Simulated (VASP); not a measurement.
# CoSi2 (Immm) in VASP: a series of runs

The runs below take CoSi2 through single point, with PBEsol.

All numbers are computed with VASP 6.6.1; they aren't measurements. Logs are shortened: lines on timing, memory, paths and dates and some standing lists are left out, and cuts for length are marked.

## Step 1: The cell of the first run

It takes space group Immm (No. 71, orthorhombic). The conventional cell has a = 3.587 Å, b = 3.799 Å, c = 5.372 Å, α = 90.00°, β = 90.00°, γ = 90.00°. Co (site symmetry mmm) has 8 Si at 2.26 to 2.31 Å within 3.0 Å. Si (site symmetry mm2) has 4 Co at 2.26 to 2.31 Å and 6 Si at 2.61 to 2.74 Å within 3.0 Å.

## Step 2: Single point, PBEsol (uniaxial strain along a: -4.5 %)

INCAR reads:

```
SYSTEM = CoSi2
  PREC = Accurate
  ENCUT = 520
  EDIFF = 1E-6
  ISMEAR = 0
  SIGMA = 0.1
  LREAL = .FALSE.
  LASPH = .TRUE.
  NELM = 60
  ALGO = Normal
  ISIF = 2
  LWAVE = .FALSE.
  LCHARG = .TRUE.
  GGA = PS
  LELF = .TRUE.
  LVHAR = .TRUE.
  NBANDS = 26
```

KPOINTS reads:

```
Automatic mesh
0
G
  10 10 8
  0 0 0
```

POSCAR reads:

```
CoSi2
1.0
    2.5367224868      2.5367224868      0.0000000000
   -2.6861367694      2.6861367694      0.0000000000
    0.0000000000      0.0000000000      5.3722735388
Co Si
2 4
Direct
    0.0000000000      0.0000000000      0.0000000000
    0.5000000000      0.5000000000      0.5000000000
    0.0000000000      0.5000000000      0.7553187834
    0.5000000000      0.0000000000      0.7446812166
    0.5000000000      0.0000000000      0.2553187834
    0.0000000000      0.5000000000      0.2446812166
```

Potentials or basis: VASP PAW PBE potentials, release 64 (Co, Si).

Started as:

```sh
cat potpaw_PBE.64/Co/POTCAR potpaw_PBE.64/Si/POTCAR > POTCAR
mpirun -np 1 vasp_std > vasp.out
```

OUTCAR:

```text
SYSTEM = CoSi2
   PREC = Accurate
   ENCUT = 520
   EDIFF = 1E-6
   ISMEAR = 0
   LREAL = .FALSE.
   LASPH = .TRUE.
   NELM = 60
   ISIF = 2
   GGA = PS

 ion  position               nearest neighbor table
   1  0.000  0.000  0.000-   4 2.26   5 2.26   4 2.26   5 2.26   3 2.31   6 2.31   3 2.31   6 2.31

   2  0.500  0.500  0.500-   3 2.26   6 2.26   3 2.26   6 2.26   4 2.31   5 2.31   5 2.31   4 2.31

   3  0.000  0.500  0.755-   2 2.26   2 2.26   1 2.31   1 2.31   4 2.61   4 2.61   4 2.61   4 2.61
                             6 2.63   6 2.74
   4  0.500  0.000  0.745-   1 2.26   1 2.26   2 2.31   2 2.31   3 2.61   3 2.61   3 2.61   3 2.61
                             5 2.63   5 2.74
   5  0.500  0.000  0.255-   1 2.26   1 2.26   2 2.31   2 2.31   6 2.61   6 2.61   6 2.61   6 2.61
                             4 2.63   4 2.74
   6  0.000  0.500  0.245-   2 2.26   2 2.26   1 2.31   1 2.31   5 2.61   5 2.61   5 2.61   5 2.61
                             3 2.63   3 2.74

  LATTYP: Found a simple orthorhombic cell.
 ALAT       =     3.5874673448
 B/A-ratio  =     1.0589005236
 C/A-ratio  =     1.4975114816

  Lattice vectors:

 A1 = (   2.5367224868,   2.5367224868,   0.0000000000)
 A2 = (  -2.6861367694,   2.6861367694,   0.0000000000)
 A3 = (   0.0000000000,   0.0000000000,   5.3722735388)

Analysis of symmetry for initial positions (statically):
=====================================================================
 Subroutine PRICEL returns following result:

  LATTYP: Found a body centered orthorhombic cell.
 ALAT       =     3.5874673448
 B/A-ratio  =     1.0589005236
 C/A-ratio  =     1.4975114816

  Lattice vectors:

 A1 = (   0.0747071413,  -2.6114296281,  -2.6861367694)
 A2 = (  -0.0747071413,   2.6114296281,  -2.6861367694)
 A3 = (   2.6114296281,  -0.0747071413,   2.6861367694)

   2 primitive cells build up your supercell.

 Routine SETGRP: Setting up the symmetry group for a
 simple orthorhombic supercell.

 Subroutine GETGRP returns: Found  8 space group operations
 (whereof  8 operations were pure point group operations)
 out of a pool of  8 trial point group operations.

The static configuration has the point symmetry D_2h.

Analysis of symmetry for dynamics (positions and initial velocities):
=====================================================================
 Subroutine PRICEL returns following result:

  LATTYP: Found a body centered orthorhombic cell.
 ALAT       =     3.5874673448
 B/A-ratio  =     1.0589005236
 C/A-ratio  =     1.4975114816

  Lattice vectors:

 A1 = (   0.0747071413,  -2.6114296281,  -2.6861367694)
 A2 = (  -0.0747071413,   2.6114296281,  -2.6861367694)
 A3 = (   2.6114296281,  -0.0747071413,   2.6861367694)

   2 primitive cells build up your supercell.

 Routine SETGRP: Setting up the symmetry group for a
 simple orthorhombic supercell.

 Subroutine GETGRP returns: Found  8 space group operations
 (whereof  8 operations were pure point group operations)
 out of a pool of  8 trial point group operations.

The dynamic configuration has the point symmetry D_2h.

 Subroutine INISYM returns: Found  8 space group operations
 (whereof  8 operations are pure point group operations),
 and found     2 'primitive' translations

----------------------------------------------------------------------------------------

                                     Primitive cell

  volume of cell :      36.6066

  direct lattice vectors                    reciprocal lattice vectors
     0.074707141 -2.611429628 -2.686136769     0.186140931 -0.186140931 -0.186140931
    -0.074707141  2.611429628 -2.686136769     0.197104730  0.197104730 -0.186140931
     2.611429628 -0.074707141  2.686136769     0.383245661  0.010963798  0.000000000

  length of vectors
     3.747062397  3.747062397  3.747062397     0.322405550  0.335185016  0.383402454

  position of ions in fractional coordinates (direct lattice)
     0.000000000  0.000000000  0.000000000
     0.744681217  0.244681217  0.500000000
     0.255318783  0.755318783  0.500000000

  ion indices of the primitive-cell ions
   primitive index   ion index
                 1           1
                 2           3
                 3           6

----------------------------------------------------------------------------------------

 KPOINTS: Automatic mesh

Automatic generation of k-mesh.
 Grid dimensions read from file:
 generate k-points for:   10   10    8

 Generating k-lattice:

  Cartesian coordinates                     Fractional coordinates (reciprocal lattice)
     0.019710473  0.019710473  0.000000000     0.100000000  0.000000000  0.000000000
    -0.018614093  0.018614093  0.000000000     0.000000000  0.100000000  0.000000000
     0.000000000  0.000000000  0.023267616     0.000000000  0.000000000  0.125000000

  Length of vectors
     0.027874818  0.026324303  0.023267616

  Shift w.r.t. Gamma in fractional coordinates (k-lattice)
     0.000000000  0.000000000  0.000000000

 Subroutine IBZKPT returns following result:
 ===========================================

 Found    180 irreducible k-points:

 Following reciprocal coordinates:
            Coordinates               Weight
  0.000000  0.000000  0.000000      1.000000
  0.100000  0.000000  0.000000      2.000000
  0.200000  0.000000  0.000000      2.000000
  0.300000  0.000000  0.000000      2.000000
  0.400000  0.000000  0.000000      2.000000
  0.500000  0.000000  0.000000      1.000000
[... 16 lines left out ...]
  0.400000  0.300000  0.000000      4.000000
  0.500000  0.300000  0.000000      2.000000
 [... further k-points ...]
   k-points           NKPTS =    180   k-points in BZ     NKDIM =    180   number of bands    NBANDS=     26
   number of dos      NEDOS =    301   number of ions     NIONS =      6
   total plane-waves  NPLWV =  31360
   dimension x,y,z NGX =    28 NGY =   28 NGZ =   40
   dimension x,y,z NGXF=    56 NGYF=   56 NGZF=   80
   ions per type =               2   4
   NGX,Y,Z   is equivalent  to a cutoff of  12.98, 12.25, 12.38 a.u.
   NGXF,Y,Z  is equivalent  to a cutoff of  25.95, 24.51, 24.76 a.u.
 SYSTEM =  CoSi2
   PREC   = accura    normal or accurate (medium, high low for compatibility)
   ISTART =      0    job   : 0-new  1-cont  2-samecut
   ICHARG =      2    charge: 1-file 2-atom 10-const
   ISPIN  =      1    spin polarized calculation?
   LNONCOLLINEAR =      F non collinear calculations
   LSORBIT =      F    spin-orbit coupling
   LASPH  =      T    aspherical Exc in radial PAW
   ENCUT  =  520.0 eV  38.22 Ry    6.18 a.u.   6.67  7.06  9.99*2*pi/ulx,y,z
   NELM   =     60;   NELMIN=  2; NELMDL= -5     # of ELM steps
   EDIFF  = 0.1E-05   stopping-criterion for ELM
   LREAL  =      F    real-space projection
   EDIFFG = 0.1E-04   stopping-criterion for IOM
   NSW    =      0    number of steps for IOM
   IBRION =     -1    ionic relax: 0-MD 1-quasi-New 2-CG
   NFREE  =      0    steps in history (QN), initial steepest desc. (CG)
   ISIF   =      2    stress and relaxation
   ISYM   =      2    0-nonsym 1-usesym 2-fastsym
   POTIM  = 0.5000    time-step for ionic-motion
   TEBEG  =    0.0;   TEEND  =   0.0 temperature during run
   PSTRESS=    0.0 pullay stress
   NELECT =      34.0000    total number of electrons
   NUPDOWN=      -1.0000    fix difference up-down
   EMIN   =  10.00;   EMAX   =-10.00  energy-range for DOS
   EFERMI =   0.00;   METHOD = LEGACY
   ISMEAR =     0;   SIGMA  =   0.10  broadening in eV -4-tet -1-fermi 0-gaus
   EFERMI_NEDOS =   21; number of points for ismear=-14 and -15
   IALGO  =     38    algorithm
   IMIX   =      4    mixing-type and parameters
     AMIX     =   0.40;   BMIX     =  1.00
     AMIX_MAG =   1.60;   BMIX_MAG =  1.00
  volume/ion in A,a.u.               =      12.20        82.34
  Fermi-wavevector in a.u.,A,eV,Ry     =   1.267763  2.395725 21.867597  1.607223
  Thomas-Fermi vector in A             =   2.400894
   LORBIT       =      0    0 simple, 1 ext, 2 COOP (PROOUT), +10 PAW based schemes
   GGA     = PS    functional components
   LHFCALC =     F    Hartree Fock is set to
   AEXX    =    0.0000 exact exchange contribution
   IVDW    =     0    specifies the selected vdW correction
   LEPSILON=     F    determine dielectric tensor
   LRPA    =     F    only Hartree local field effects (RPA)
 non-spin polarized calculation
 Gauss-broadening in eV      SIGMA  =   0.10
  energy-cutoff  :      520.00
  volume of cell :       73.21
 maximum number of plane-waves:      2008
 NGX is ok and might be reduce to    28

 number of electron      34.0000008 magnetization

 Free energy of the ion-electron system (eV)
  ---------------------------------------------------
  ext. energy  EPLUGINS =         0.00000000
  ---------------------------------------------------
  free energy    TOTEN  =       -41.85813697 eV

  energy without entropy =      -41.84942673  energy(sigma->0) =      -41.85378185

 E-fermi :  10.6782     XC(G=0): -12.0790

 val. band max:       10.6498321749   @ k =   0.0000   0.1000   0.5000
 cond. band min:      10.6855106161   @ k =   0.0000   0.3000   0.1250
 fundamental gap:      0.0356784412
 Fermi energy:        10.6781553711

 k-point     1 :       0.0000    0.0000    0.0000
  band No.  band energies     occupation
      1      -2.8416      2.00000
      2       1.1625      2.00000
      3       3.1269      2.00000
      4       4.3149      2.00000
      5       6.1612      2.00000
      6       6.4516      2.00000
[... 18 lines left out ...]
     25      15.8565      0.00000
     26      16.6737      0.00000

 k-point     2 :       0.1000    0.0000    0.0000
  band No.  band energies     occupation
      1      -2.7281      2.00000
      2       1.2493      2.00000
      3       3.2241      2.00000
      4       4.1124      2.00000
      5       6.2240      2.00000
      6       6.2526      2.00000
[... 18 lines left out ...]
     25      16.1438      0.00000
[... 608 lines left out ...]
     25      18.6085      0.00000
     26      19.1531      0.00000

 k-point    24 :       0.5000    0.3000    0.0000
  band No.  band energies     occupation
      1       0.7035      2.00000
      2       0.7035      2.00000
      3       3.6604      2.00000
      4       3.6604      2.00000
      5       4.6104      2.00000
      6       4.6104      2.00000
[... 18 lines left out ...]
     25      19.3578      0.00000
     26      19.3578      0.00000

 [... further k-points ...]

------------------------ aborting loop because EDIFF is reached ----------------------------------------

  FORCE on cell =-STRESS in cart. coord.  units (eV):
  Direction    XX          YY          ZZ          XY          YZ          ZX
  --------------------------------------------------------------------------------------
  -------------------------------------------------------------------------------------
  Total        2.6326967      2.6326967      1.8030862      3.0433864      0.0000000      0.0000000
  in kB       57.6132290     57.6132290     39.4582560     66.6006528      0.0000000      0.0000000
  external PRESSURE =      51.5615713 kB  Pullay stress =       0.0000000 kB

 VOLUME and BASIS-vectors are now :
 -----------------------------------------------------------------------------
  energy-cutoff  :      520.00
  volume of cell :       73.21
      direct lattice vectors                 reciprocal lattice vectors
     2.536722487  2.536722487  0.000000000     0.197104730  0.197104730  0.000000000
    -2.686136769  2.686136769  0.000000000    -0.186140931  0.186140931  0.000000000
     0.000000000  0.000000000  5.372273539     0.000000000  0.000000000  0.186140931

 POSITION                                       TOTAL-FORCE (eV/Angst)
 -----------------------------------------------------------------------------------
      0.00000      0.00000      0.00000         0.000000      0.000000      0.000000
     -0.07471      2.61143      2.68614        -0.000000     -0.000000      0.000000
     -1.34307      1.34307      4.05778         0.000000      0.000000      0.252547
      1.26836      1.26836      4.00063         0.000000      0.000000     -0.252547
      1.26836      1.26836      1.37164         0.000000      0.000000      0.252547
     -1.34307      1.34307      1.31449         0.000000      0.000000     -0.252547
 -----------------------------------------------------------------------------------
    total drift:                               -0.000000      0.000000      0.000000

  FREE ENERGIE OF THE ION-ELECTRON SYSTEM (eV)
  ---------------------------------------------------
  free  energy   TOTEN  =       -41.8581369689 eV

  energy  without entropy=      -41.8494267323  energy(sigma->0) =      -41.85378185
```

It took 3.5 min on 1 thread of Intel Xeon Platinum 8488C (Sapphire Rapids), shared host; peak memory 0.38 GiB.

Results:

| Quantity | Value |
| --- | --- |
| Free energy | -41.8581 eV |
| Pressure | 5.2 GPa |
| Largest force | 0.253 eV/Å |
| Band gap on the k mesh | zero (bands 17 and 18 overlap by 3.38 eV) |

Forces on the atoms (eV/Å):
```
Co   0.000  0.000  0.000
Co   0.000  0.000  0.000
Si   0.000  0.000  0.253
Si   0.000  0.000 -0.253
Si   0.000  0.000  0.253
Si   0.000  0.000 -0.253
```

Caveat: the cell differs from its parent crystal (uniaxial strain along a: -4.5 %); the cell stands under pressure; the PAW data sets were made with another functional, which shifts forces and pressure a little. Spin polarisation is off, so any magnetic state and its effect on volume and gap are missing.

## Step 3: Single point, PBEsol (uniaxial strain along a: -4.5 %, then relaxed in part)

INCAR reads:

```
SYSTEM = CoSi2
PREC = Accurate
ENCUT = 520
EDIFF = 1E-7
ISMEAR = 0
SIGMA = 0.1
LREAL = .False.
LASPH = .True.
NELM = 60
ALGO = Normal
ISIF = 2
LWAVE = .False.
LCHARG = .False.
GGA = PS
NBANDS = 26
```

KPOINTS reads:

```
Automatic mesh
0
Gamma
  10 10 8
  0 0 0
```

POSCAR reads:

```
CoSi2
1.0
    2.5367224868      2.5367224868      0.0000000000
   -2.6705760738      2.6705760738      0.0000000000
    0.0000000000      0.0000000000      5.4679975654
Co Si
2 4
Direct
    0.0000000000      0.0000000000      0.0000000000
    0.5000000000      0.5000000000      0.5000000000
    0.0000000000      0.5000000000      0.7586343135
    0.5000000000      0.0000000000      0.7413656865
    0.5000000000      0.0000000000      0.2586343135
    0.0000000000      0.5000000000      0.2413656865
```

Potentials or basis: VASP PAW PBE potentials, release 64 (Co, Si).

Started as:

```sh
cat potpaw_PBE.64/Co/POTCAR potpaw_PBE.64/Si/POTCAR > POTCAR
mpirun -np 1 vasp_std > vasp.out
```

OUTCAR:

```text
SYSTEM = CoSi2
   PREC = Accurate
   ENCUT = 520
   EDIFF = 1E-7
   ISMEAR = 0
   LREAL = .False.
   LASPH = .True.
   NELM = 60
   ISIF = 2
   GGA = PS

 ion  position               nearest neighbor table
   1  0.000  0.000  0.000-   4 2.28   5 2.28   4 2.28   5 2.28   3 2.30   6 2.30   3 2.30   6 2.30

   2  0.500  0.500  0.500-   3 2.28   6 2.28   3 2.28   6 2.28   4 2.30   5 2.30   5 2.30   4 2.30

   3  0.000  0.500  0.759-   2 2.28   2 2.28   1 2.30   1 2.30   4 2.61   4 2.61   4 2.61   4 2.61
                             6 2.64   6 2.83
[... 929 lines left out ...]
  -------------------------------------------------------------------------------------
  Total        1.7526173      1.7526173      0.0567370      1.6819514      0.0000000      0.0000000
  in kB       37.9019420     37.9019420      1.2269895     36.3737275      0.0000000      0.0000000
  external PRESSURE =      25.6769578 kB  Pullay stress =       0.0000000 kB

 VOLUME and BASIS-vectors are now :
 -----------------------------------------------------------------------------
  energy-cutoff  :      520.00
  volume of cell :       74.09
      direct lattice vectors                 reciprocal lattice vectors
     2.536722487  2.536722487  0.000000000     0.197104730  0.197104730  0.000000000
    -2.670576074  2.670576074  0.000000000    -0.187225522  0.187225522  0.000000000
     0.000000000  0.000000000  5.467997565     0.000000000  0.000000000  0.182882305

 POSITION                                       TOTAL-FORCE (eV/Angst)
 -----------------------------------------------------------------------------------
      0.00000      0.00000      0.00000        -0.000000      0.000000      0.000000
     -0.06693      2.60365      2.73400         0.000000     -0.000000      0.000000
     -1.33529      1.33529      4.14821        -0.000000      0.000000      0.001209
      1.26836      1.26836      4.05379        -0.000000      0.000000     -0.001209
      1.26836      1.26836      1.41421        -0.000000      0.000000      0.001209
     -1.33529      1.33529      1.31979        -0.000000      0.000000     -0.001209
 -----------------------------------------------------------------------------------
    total drift:                               -0.000000      0.000000      0.000000

  FREE ENERGIE OF THE ION-ELECTRON SYSTEM (eV)
  ---------------------------------------------------
  free  energy   TOTEN  =       -41.8843056359 eV

  energy  without entropy=      -41.8758192025  energy(sigma->0) =      -41.88006242
```

Wall time 4.3 min (1 thread of Intel Xeon Platinum 8488C (Sapphire Rapids), shared host); peak memory 0.38 GiB.

Results:

```yaml
Free_energy: -41.8843 eV
Pressure: 2.6 GPa
Band_gap_on_the_k_mesh: zero (bands 17 and 18 overlap by 3.28 eV)
```

Caveat: the cell differs from its parent crystal (uniaxial strain along a: -4.5 %, then relaxed in part); the PAW data sets were made with another functional, which shifts forces and pressure a little. Spin polarisation is off, so any magnetic state and its effect on volume and gap are missing.

The gap in the log of VASP goes by the Fermi energy; the results here count the filled bands.